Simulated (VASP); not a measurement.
# H4RuC16 in VASP: relaxation of the atoms with PBEsol

Aim: the relaxation of the atoms of H4RuC16 with PBEsol.

Everything below comes from runs of VASP 6.6.1. Logs are shortened: lines on timing, memory, paths and dates and some standing lists are left out, and cuts for length are marked.

## 1. The cell of the first run

The cell holds a slab with vacuum, 21 atoms: a = 5.049 Å, b = 5.049 Å, c = 14.676 Å, α = 90.00°, β = 90.00°, γ = 60.00°.

## 2. Relaxation of the atoms, PBEsol

INCAR reads:

```
SYSTEM = H4RuC16
  PREC = Accurate
  ENCUT = 520
  EDIFF = 1E-6
  ISMEAR = -1
  SIGMA = 0.02
  LREAL = Auto
  LASPH = .True.
  NELM = 100
  ALGO = Normal
  ISIF = 2
  LWAVE = .False.
  LCHARG = .False.
  GGA = PS
  IBRION = 2
  NSW = 80
  EDIFFG = -0.03
```

KPOINTS reads:

```
Automatic mesh
0
Gamma
  3 3 1
  0 0 0
```

POSCAR reads:

```
H4RuC16
1.0
    5.0487420000      0.0000000000      0.0000000000
    2.5243710000      4.3723390000      0.0000000000
    0.0000000000      0.0000000000     14.6764260000
H C Ru
4 16 1
Selective dynamics
Direct
    0.1666667000      0.1666667000      0.0681365000  F F F
    0.6666667000      0.1666667000      0.0681365000  F F F
    0.1666667000      0.6666667000      0.0681365000  F F F
    0.6666667000      0.6666667000      0.0681365000  F F F
    0.1666667000      0.1666667000      0.1430866000  F F F
    0.6666667000      0.1666667000      0.1430866000  F F F
    0.1666667000      0.6666667000      0.1430866000  F F F
    0.6666667000      0.6666667000      0.1430866000  F F F
   -0.1666667000      0.3333333000      0.1781963000  F F F
    0.3333333000      0.3333333000      0.1781963000  F F F
   -0.1666667000      0.8333333000      0.1781963000  F F F
    0.3333333000      0.8333333000      0.1781963000  F F F
   -0.1666667000      0.3333333000      0.2835255000  T T T
    0.3333333000      0.3333333000      0.2835255000  T T T
   -0.1666667000      0.8333333000      0.2835255000  T T T
    0.3333333000      0.8333333000      0.2835255000  T T T
    0.0000000000      0.0000000000      0.3186352000  T T T
    0.5000000000      0.0000000000      0.3186352000  T T T
    0.0000000000      0.5000000000      0.3186352000  T T T
    0.5000000000      0.5000000000      0.3186352000  T T T
    0.9385518000      0.2664187000      0.4487759000  T T T
```

Potentials or basis: VASP PAW PBE potentials, release 64 (H, C, Ru_pv).

Launch:

```
cat potpaw_PBE.64/H/POTCAR potpaw_PBE.64/C/POTCAR potpaw_PBE.64/Ru_pv/POTCAR > POTCAR
mpirun -np 1 vasp_std > vasp.out
```

OUTCAR:

```text
SYSTEM = H4RuC16
   PREC = Accurate
   ENCUT = 520
   EDIFF = 1E-6
   ISMEAR = -1
   LREAL = Auto
   LASPH = .True.
   NELM = 100
   ISIF = 2
   GGA = PS
   IBRION = 2
   NSW = 80
   EDIFFG = -0.03

 ion  position               nearest neighbor table
   1  0.167  0.167  0.068-   5 1.10
   2  0.667  0.167  0.068-   6 1.10
   3  0.167  0.667  0.068-   7 1.10
   4  0.667  0.667  0.068-   8 1.10
   5  0.167  0.167  0.143-   1 1.10  10 1.55   9 1.55  12 1.55
   6  0.667  0.167  0.143-   2 1.10   9 1.55  10 1.55  11 1.55
   7  0.167  0.667  0.143-   3 1.10  12 1.55  11 1.55  10 1.55
   8  0.667  0.667  0.143-   4 1.10  11 1.55  12 1.55   9 1.55
   9  0.833  0.333  0.178-   6 1.55   5 1.55   8 1.55  13 1.55
  10  0.333  0.333  0.178-   5 1.55   6 1.55   7 1.55  14 1.55
  11  0.833  0.833  0.178-   8 1.55   7 1.55   6 1.55  15 1.55
  12  0.333  0.833  0.178-   7 1.55   8 1.55   5 1.55  16 1.55
  13  0.833  0.333  0.284-  20 1.55  17 1.55  19 1.55   9 1.55  21 2.47
  14  0.333  0.333  0.284-  19 1.55  18 1.55  20 1.55  10 1.55
  15  0.833  0.833  0.284-  18 1.55  19 1.55  17 1.55  11 1.55
  16  0.333  0.833  0.284-  17 1.55  20 1.55  18 1.55  12 1.55
  17  0.000  0.000  0.319-  16 1.55  13 1.55  15 1.55  21 2.27
  18  0.500  0.000  0.319-  15 1.55  14 1.55  16 1.55
  19  0.000  0.500  0.319-  14 1.55  15 1.55  13 1.55  21 2.35
  20  0.500  0.500  0.319-  13 1.55  16 1.55  14 1.55  21 2.71
  21  0.939  0.266  0.449-  17 2.27  19 2.35  13 2.47  20 2.71

  LATTYP: Found a hexagonal cell.
 ALAT       =     5.0487421480
 C/A-ratio  =     2.9069470315

  Lattice vectors:

 A1 = (  -2.5243710000,  -4.3723390000,   0.0000000000)
 A2 = (   5.0487420000,   0.0000000000,   0.0000000000)
 A3 = (   0.0000000000,   0.0000000000,  14.6764260000)

Analysis of symmetry for initial positions (statically):
=====================================================================
 Subroutine PRICEL returns:
 Original cell was already a primitive cell.

 Routine SETGRP: Setting up the symmetry group for a
 hexagonal supercell.

 Subroutine GETGRP returns: Found  1 space group operations
 (whereof  1 operations were pure point group operations)
 out of a pool of 24 trial point group operations.

The static configuration has the point symmetry C_1 .

Analysis of symmetry for dynamics (positions and initial velocities):
=====================================================================
 Subroutine PRICEL returns:
 Original cell was already a primitive cell.

 Routine SETGRP: Setting up the symmetry group for a
 hexagonal supercell.

 Subroutine GETGRP returns: Found  1 space group operations
 (whereof  1 operations were pure point group operations)
 out of a pool of 24 trial point group operations.

The dynamic configuration has the point symmetry C_1 .

Analysis of constrained symmetry for selective dynamics:
=====================================================================
 Subroutine PRICEL returns:
 Original cell was already a primitive cell.

 Routine SETGRP: Setting up the symmetry group for a
 hexagonal supercell.

 Subroutine GETGRP returns: Found  1 space group operations
 (whereof  1 operations were pure point group operations)
 out of a pool of 24 trial point group operations.

The constrained configuration has the point symmetry C_1 .

 Subroutine INISYM returns: Found  1 space group operations
 (whereof  1 operations are pure point group operations),
 and found     1 'primitive' translations

----------------------------------------------------------------------------------------

                                     Primitive cell

  volume of cell :     323.9793

  direct lattice vectors                    reciprocal lattice vectors
     5.048742000  0.000000000  0.000000000     0.198069143 -0.114355268  0.000000000
     2.524371000  4.372339000  0.000000000     0.000000000  0.228710537  0.000000000
     0.000000000  0.000000000 14.676426000     0.000000000  0.000000000  0.068136480

  length of vectors
     5.048742000  5.048742148 14.676426000     0.228710544  0.228710537  0.068136480

  position of ions in fractional coordinates (direct lattice)
     0.166666700  0.166666700  0.068136500
     0.666666700  0.166666700  0.068136500
     0.166666700  0.666666700  0.068136500
     0.666666700  0.666666700  0.068136500
     0.166666700  0.166666700  0.143086600
     0.666666700  0.166666700  0.143086600
[... 13 lines left out ...]
     0.500000000  0.500000000  0.318635200
     0.938551800  0.266418700  0.448775900

  ion indices of the primitive-cell ions
   primitive index   ion index
                 1           1
                 2           2
                 3           3
                 4           4
                 5           5
                 6           6
[... 13 lines left out ...]
                20          20
                21          21

----------------------------------------------------------------------------------------

 KPOINTS: Automatic mesh

Automatic generation of k-mesh.
 Grid dimensions read from file:
 generate k-points for:    3    3    1

 Generating k-lattice:

  Cartesian coordinates                     Fractional coordinates (reciprocal lattice)
     0.066023048 -0.038118423  0.000000000     0.333333333 -0.000000000  0.000000000
     0.000000000  0.076236846  0.000000000     0.000000000  0.333333333  0.000000000
     0.000000000  0.000000000  0.068136480     0.000000000  0.000000000  1.000000000

  Length of vectors
     0.076236848  0.076236846  0.068136480

  Shift w.r.t. Gamma in fractional coordinates (k-lattice)
     0.000000000  0.000000000  0.000000000

 Subroutine IBZKPT returns following result:
 ===========================================

 Found      5 irreducible k-points:

 Following reciprocal coordinates:
            Coordinates               Weight
  0.000000  0.000000  0.000000      1.000000
  0.333333  0.000000  0.000000      2.000000
  0.333333  0.333333  0.000000      2.000000
  0.000000  0.333333  0.000000      2.000000
 -0.333333  0.333333  0.000000      2.000000
   k-points           NKPTS =      5   k-points in BZ     NKDIM =      5   number of bands    NBANDS=     52
   number of dos      NEDOS =    301   number of ions     NIONS =     21
   total plane-waves  NPLWV = 179200
   dimension x,y,z NGX =    40 NGY =   40 NGZ =  112
   dimension x,y,z NGXF=    80 NGYF=   80 NGZF=  224
   ions per type =               4  16   1
   NGX,Y,Z   is equivalent  to a cutoff of  13.17, 13.17, 12.69 a.u.
   NGXF,Y,Z  is equivalent  to a cutoff of  26.34, 26.34, 25.37 a.u.
 SYSTEM =  H4RuC16
   PREC   = accura    normal or accurate (medium, high low for compatibility)
   ISTART =      0    job   : 0-new  1-cont  2-samecut
   ICHARG =      2    charge: 1-file 2-atom 10-const
   ISPIN  =      1    spin polarized calculation?
   LNONCOLLINEAR =      F non collinear calculations
   LSORBIT =      F    spin-orbit coupling
   LASPH  =      T    aspherical Exc in radial PAW
   ENCUT  =  520.0 eV  38.22 Ry    6.18 a.u.   9.39  9.39 27.29*2*pi/ulx,y,z
   NELM   =    100;   NELMIN=  2; NELMDL= -5     # of ELM steps
   EDIFF  = 0.1E-05   stopping-criterion for ELM
   LREAL  =      T    real-space projection
   EDIFFG = -.3E-01   stopping-criterion for IOM
   NSW    =     80    number of steps for IOM
   IBRION =      2    ionic relax: 0-MD 1-quasi-New 2-CG
   NFREE  =      1    steps in history (QN), initial steepest desc. (CG)
   ISIF   =      2    stress and relaxation
   ISYM   =      2    0-nonsym 1-usesym 2-fastsym
   POTIM  = 0.5000    time-step for ionic-motion
   TEBEG  =    0.0;   TEEND  =   0.0 temperature during run
   PSTRESS=    0.0 pullay stress
   NELECT =      82.0000    total number of electrons
   NUPDOWN=      -1.0000    fix difference up-down
   EMIN   =  10.00;   EMAX   =-10.00  energy-range for DOS
   EFERMI =   0.00;   METHOD = LEGACY
   ISMEAR =    -1;   SIGMA  =   0.02  broadening in eV -4-tet -1-fermi 0-gaus
   EFERMI_NEDOS =   21; number of points for ismear=-14 and -15
   IALGO  =     38    algorithm
   IMIX   =      4    mixing-type and parameters
     AMIX     =   0.40;   BMIX     =  1.00
     AMIX_MAG =   1.60;   BMIX_MAG =  1.00
  volume/ion in A,a.u.               =      15.43       104.11
  Fermi-wavevector in a.u.,A,eV,Ry     =   1.035556  1.956917 14.590570  1.072377
  Thomas-Fermi vector in A             =   2.169905
   LORBIT       =      0    0 simple, 1 ext, 2 COOP (PROOUT), +10 PAW based schemes
   GGA     = PS    functional components
   LHFCALC =     F    Hartree Fock is set to
   AEXX    =    0.0000 exact exchange contribution
   IVDW    =     0    specifies the selected vdW correction
   LEPSILON=     F    determine dielectric tensor
   LRPA    =     F    only Hartree local field effects (RPA)
 conjugate gradient relaxation of ions
 non-spin polarized calculation
  energy-cutoff  :      520.00
  volume of cell :      323.98
 maximum number of plane-waves:      8731
 NGX is ok and might be reduce to    40

--------------------------------------- Ionic step        1  -------------------------------------------

 number of electron      82.0000006 magnetization

 Free energy of the ion-electron system (eV)
  ---------------------------------------------------
  ext. energy  EPLUGINS =         0.00000000
  ---------------------------------------------------
  free energy    TOTEN  =      -166.76747680 eV

  energy without entropy =     -166.75268319  energy(sigma->0) =     -166.76007999

------------------------ aborting loop because EDIFF is reached ----------------------------------------

  FORCE on cell =-STRESS in cart. coord.  units (eV):
  Direction    XX          YY          ZZ          XY          YZ          ZX
  --------------------------------------------------------------------------------------
  -------------------------------------------------------------------------------------
  Total      -10.1153059     -8.9101834    -13.0258342      0.8517205      0.6958694     -0.3912331
  in kB      -50.0232945    -44.0635934    -64.4167507      4.2120193      3.4412880     -1.9347679
  external PRESSURE =     -52.8345462 kB  Pullay stress =       0.0000000 kB
[... 146 lines left out ...]
  FREE ENERGIE OF THE ION-ELECTRON SYSTEM (eV)
  ---------------------------------------------------
  free  energy   TOTEN  =      -168.1116107710 eV

  energy  without entropy=     -168.0964769908  energy(sigma->0) =     -168.10404388

[... ionic steps 4 to 25 ...]

--------------------------------------- Ionic step       26  -------------------------------------------

 number of electron      81.9999997 magnetization

------------------------ aborting loop because EDIFF is reached ----------------------------------------
[... 105 lines left out ...]
--------------------------------------- Ionic step       28  -------------------------------------------

 number of electron      81.9999997 magnetization

 Free energy of the ion-electron system (eV)
  ---------------------------------------------------
  ext. energy  EPLUGINS =         0.00000000
  ---------------------------------------------------
  free energy    TOTEN  =      -169.08531805 eV

  energy without entropy =     -169.07017504  energy(sigma->0) =     -169.07774654

 E-fermi :   1.3528     XC(G=0):  -6.1167

 val. band max:        1.2698947534   @ k =   0.3333   0.0000   0.0000
 cond. band min:       1.3831802192   @ k =   0.3333   0.3333   0.0000
 fundamental gap:      0.1132854658
 Fermi energy:         1.3528421130

 k-point     1 :       0.0000    0.0000    0.0000
  band No.  band energies     occupation
      1     -41.1328      2.00000
      2     -40.3993      2.00000
      3     -40.3981      2.00000
      4     -19.4369      2.00000
      5     -16.7272      2.00000
      6     -14.5637      2.00000
[... 44 lines left out ...]
     51       6.7530      0.00000
     52       6.8584      0.00000

 k-point     2 :       0.3333    0.0000    0.0000
  band No.  band energies     occupation
      1     -41.1328      2.00000
      2     -40.3995      2.00000
      3     -40.3982      2.00000
      4     -18.7726      2.00000
      5     -16.7994      2.00000
      6     -16.0928      2.00000
[... 44 lines left out ...]
     51       6.9351      0.00000
     52       7.1375      0.00000

 k-point     3 :       0.3333    0.3333    0.0000
  band No.  band energies     occupation
      1     -41.1328      2.00000
      2     -40.3994      2.00000
      3     -40.3983      2.00000
      4     -18.7727      2.00000
      5     -16.7994      2.00000
      6     -16.0925      2.00000
[... 44 lines left out ...]
     51       6.9379      0.00000
     52       7.1379      0.00000

 k-point     4 :       0.0000    0.3333    0.0000
  band No.  band energies     occupation
      1     -41.1328      2.00000
      2     -40.3994      2.00000
      3     -40.3983      2.00000
      4     -18.7727      2.00000
      5     -16.7993      2.00000
      6     -16.0926      2.00000
[... 44 lines left out ...]
     51       6.9376      0.00000
     52       7.1381      0.00000

 k-point     5 :      -0.3333    0.3333    0.0000
  band No.  band energies     occupation
      1     -41.1327      2.00000
      2     -40.3995      2.00000
      3     -40.3983      2.00000
      4     -17.6701      2.00000
      5     -17.4248      2.00000
      6     -17.2154      2.00000
[... 92 lines left out ...]
  FREE ENERGIE OF THE ION-ELECTRON SYSTEM (eV)
  ---------------------------------------------------
  free  energy   TOTEN  =      -169.0853180507 eV

  energy  without entropy=     -169.0701750366  energy(sigma->0) =     -169.07774654

 reached required accuracy - stopping structural energy minimisation
```

It took 84 min on 1 thread of Intel Xeon 8259CL, shared host; peak memory 0.5 GiB.

What came out:

| Quantity | Value |
| --- | --- |
| Free energy | -169.0853 eV |
| Energy gained by relaxing | 110.4 meV/atom |
| Ionic steps | 28 |
| Band gap on the k mesh | zero (bands 41 and 42 overlap by 0.36 eV) |

Step by step:
```
step  energy change (eV)  largest force on free atoms (eV/Å)  pressure (GPa)
   1              0.0000                              4.7255           -5.28
   2             -1.1089                              3.8642           -2.74
   3             -1.3441                              2.6731           -3.82
   4             -1.5470                              3.5243           -2.67
   5             -1.7078                              1.5635           -3.34
   6             -1.8817                              1.5529           -3.19
   7             -1.9149                              1.5187           -3.01
   8             -2.0076                              1.3577           -2.91
   9             -2.0744                              1.6395           -2.65
  10             -2.1649                              1.0139           -2.59
  11             -2.2242                              0.8616           -2.48
  12             -2.2743                              0.5355           -2.31
  13             -2.2821                              0.4632           -2.22
  14             -2.2984                              0.2955           -2.20
  15             -2.2998                              0.3575           -2.19
  16             -2.3075                              0.1461           -2.17
  17             -2.3096                              0.2086           -2.16
  18             -2.3121                              0.1316           -2.16
  19             -2.3123                              0.1678           -2.17
  20             -2.3144                              0.1228           -2.17
  21             -2.3147                              0.1466           -2.16
  22             -2.3162                              0.1250           -2.16
  23             -2.3163                              0.1385           -2.16
  24             -2.3174                              0.0522           -2.18
  25             -2.3175                              0.0618           -2.19
  26             -2.3178                              0.0356           -2.19
  27             -2.3178                              0.0354           -2.19
  28             -2.3178                              0.0187           -2.19
```

Final structure:
```xyz
21
Lattice="5.0487 0.0000 0.0000 2.5244 4.3723 0.0000 0.0000 0.0000 14.6764" Properties=species:S:1:pos:R:3 pbc="T T T"
H     1.2622    0.7287    1.0000
H     3.7866    0.7287    1.0000
H     2.5244    2.9149    1.0000
H     5.0487    2.9149    1.0000
C     1.2622    0.7287    2.1000
C     3.7866    0.7287    2.1000
C     2.5244    2.9149    2.1000
C     5.0487    2.9149    2.1000
C     5.0487    1.4574    2.6153
C     2.5244    1.4574    2.6153
C     6.3109    3.6436    2.6153
C     3.7866    3.6436    2.6153
C     5.0499    1.4569    4.0852
C     2.5252    1.4523    4.2589
C     6.3075    3.6456    4.2591
C     3.7917    3.6456    4.2592
C     5.0497    0.0329    4.6744
C     5.0493    4.3721    4.5652
C     6.2827    2.1689    4.6750
C     3.8160    2.1693    4.6751
Ru    5.0490    1.4562    6.1636
```

Caveat: the k points lie up to 0.48 Å⁻¹ apart; there is no dipole correction, which matters where the two faces differ; the PAW data sets were made with another functional, which shifts forces and pressure a little.

The gap in the log of VASP goes by the Fermi energy; the results here count the filled bands.